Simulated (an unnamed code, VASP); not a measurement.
# Two plane-wave programs on Sn

The input INCAR:

```
ALGO = Normal
EDIFF = 1E-6
ENCUT = 520
ISIF = 2
ISMEAR = -1
LASPH = T
LCHARG = F
LREAL = F
LWAVE = F
NBANDS = 21
NELM = 60
PREC = Accurate
SIGMA = 0.1
```

Contents of KPOINTS:

```
k-points
0
Gamma
  9 9 9
```

Contents of POSCAR:

```
Sn
1.0
    0.0000000000      3.2380799619      3.2380799619
    3.2380799619      0.0000000000      3.2380799619
    3.2380799619      3.2380799619      0.0000000000
Sn
2
Direct
    0.5000000000      0.5000000000      0.5000000000
    0.7500000000      0.7500000000      0.7500000000
```

Input for the unnamed code:

```yaml
crystal:
  lattice:
    - [0.0, 3.2380799619, 3.2380799619]
    - [3.2380799619, 0.0, 3.2380799619]
    - [3.2380799619, 3.2380799619, 0.0]
  atoms:
    - { symbol: Sn, position: [0.5, 0.5, 0.5] }
    - { symbol: Sn, position: [0.75, 0.75, 0.75] }
hamiltonian:
  xc: lda
  pseudopotentials:
    kind: paw
    paw:
      Sn: "pseudopotentials/Sn.paw"
basis:
  ecutwfc: 600
  fft_grid_basis: typed
kpoints:
  mp_grid: { grid: [9, 9, 9], shift: [0, 0, 0] }
magnetization:
  spin_polarized: false
scf:
  occupations: { method: fermi_dirac, width: 0.1 }
  lower_state_search: "off"
output:
  stress: true
  write_density: true
  write_potential: true
  elf: true
  volumetric_format: npy
```

Alike in both runs: task single point; functional LDA; k mesh 9 × 9 × 9; occupations fermi-dirac, width 0.1 eV; no spin polarisation.

|  | VASP | unnamed code |
| --- | --- | --- |
| version | VASP 6.6.1 | unnamed code |
| potentials or method | VASP PAW LDA potentials, release 64 (Sn_d), cutoff 520 eV | plane waves (600 eV) with PAW, scalar-relativistic |
| valence electrons in the cell | 28 | 28 |

|  | VASP | unnamed code | unnamed code less VASP |
| --- | --- | --- | --- |
| pressure (GPa) | 0.0 | 0.0 | -0.02 |

LDA's correlation is that of Perdew and Zunger in VASP and of Perdew and Wang (1992) in the unnamed code.

Cost of the runs:

- unnamed code: 1.3 s of wall time on 2 threads of an Intel Xeon 6975P-C (Granite Rapids), started by `dft run input.yaml --threads 2 --pin off --max-ram 5120MiB --backend cpu --events-out ev --progress --plain --runs-dir out`.

Each time is that of a single run on a shared host, so it is rough. A time includes anything else that the run computed. The unnamed code was a development build. These times show the scale of the cost.
